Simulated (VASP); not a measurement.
Write the native input for VASP 6.6.1 that does the following.

* Task: single point
* Functional: PBE
* Potentials or basis: VASP PAW PBE potentials, release 64 (Ni_sv_GW, Si)
* Cutoff: 690 eV
* k mesh: 8 × 8 × 8
* Occupations: gaussian, width 0.014 eV
* Spin: collinear spin, ferromagnetic start
* Starting moments: [1.0, 1.0, 1.0, 0.0] μB
* Dipole correction: no
* Further INCAR settings: ALGO = Normal; EDIFF = 1e-06; NBANDS = 41

The structure of SiNi3 lies in POSCAR:

```
SiNi3
1.0
    3.5420000000      0.0000000000      0.0000000000
    0.0000000000      3.5420000000      0.0000000000
    0.0000000000      0.0000000000      3.5420000000
Ni Si
3 1
Direct
    0.5000000000      0.5000000000      0.0000000000
    0.5000000000      0.0000000000      0.5000000000
    0.0000000000      0.5000000000      0.5000000000
    0.0000000000      0.0000000000      0.0000000000
```

The input as run:

INCAR

```
SYSTEM = SiNi3
  ALGO = Normal
  EDIFF = 1E-6
  ENCUT = 690
  GGA = PE
  GGA_COMPAT = .FALSE.
  ISIF = 2
  ISMEAR = 0
  ISPIN = 2
  LASPH = .TRUE.
  LCHARG = .FALSE.
  LMAXMIX = 4
  LORBIT = 11
  LREAL = .FALSE.
  LWAVE = .FALSE.
  MAGMOM = 1 1 1 0
  NBANDS = 41
  NELM = 200
  PREC = Accurate
  SIGMA = 0.014
```

KPOINTS

```
k-points
0
G
  8 8 8
  0 0 0
```

Potentials or basis: VASP PAW PBE potentials, release 64 (Ni_sv_GW, Si).

The run is started by

```console
$ cat potpaw_PBE.64/Ni_sv_GW/POTCAR potpaw_PBE.64/Si/POTCAR > POTCAR
$ mpirun -np 1 vasp_std > vasp.out
```

Results of the run:

| Property | Result |
| --- | --- |
| Pressure | -6.9 GPa |
| Band gap on the k mesh | zero (filled and empty bands overlap) |
| Net moment | 0.00 μB per cell |
| Valence electrons inside the program's atomic spheres | Ni 16.40; Si 1.53 |

Caveat: the cell stands under tension; the moments typed at the start vanished in this run.

Wall time 8.7 min on 1 thread of AMD EPYC 7R43 64-Core Processor (Zen 3) (shared host), peak memory 0.26 GiB.
